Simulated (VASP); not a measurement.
## NiH3: single point with PBE

The system is NiH3.

```
CELL_PARAMETERS angstrom
0.00000 0.00000 3.92776
4.28156 0.00000 0.00000
-2.14078 3.70794 0.00000
ATOMIC_POSITIONS crystal
Ni 0.50000 0.66667 0.33333
Ni 0.50000 0.33333 0.66667
H 0.30479 0.65674 0.65674
H 0.69521 0.00000 0.65674
H 0.69521 0.65674 0.00000
H 0.69521 0.34326 0.34326
H 0.30479 0.00000 0.34326
H 0.30479 0.34326 0.00000
```

```yaml
Program: VASP 6.6.1
Task: single point
Functional: PBE
Potentials_or_basis: VASP PAW PBE potentials, release 64 (Ni, H)
Cutoff: 600 eV
k_mesh: 6 × 6 × 6
Occupations: gaussian, width 0.2 eV
Spin: no spin polarisation
```

| Property | Result |
| --- | --- |
| Pressure | -0.1 GPa |
| Largest force | 0.010 eV/Å |
| Band gap on the k mesh | zero (bands 13 and 14 overlap by 1.27 eV) |

Forces on the atoms (eV/Å):
```
Ni   0.000  0.000  0.000
Ni   0.000  0.000  0.000
H    0.002  0.004 -0.009
H   -0.002  0.004  0.009
H    0.004  0.000  0.009
H   -0.002 -0.004  0.009
H    0.002 -0.004 -0.009
H   -0.004  0.000 -0.009
```

Levels at points of the mesh, in eV from the Fermi level:
```tsv
k point	band 9	band 10	band 11	band 12	band 13	band 14	band 15	band 16	band 17	band 18
(0.00, 0.00, 0.00)	-1.59	-1.42	-1.42	-1.19	0.72	0.72	3.43	3.43	6.90	7.28
(0.50, 0.00, 0.00)	-1.60	-1.48	-1.48	-0.99	1.05	1.05	3.79	3.79	8.71	8.84
(0.00, 0.50, 0.00)	-1.92	-1.49	-1.26	-1.16	-0.85	1.54	3.44	3.75	9.13	9.29
(0.50, 0.50, 0.00)	-1.43	-1.25	-1.18	-1.16	-0.84	-0.04	1.65	3.84	6.82	7.70
```

Wall time 49 s on 1 thread of Intel Xeon 8481C (shared host), peak memory 0.21 GiB.

Spin polarisation is off, so any magnetic state and its effect on volume and gap are missing.
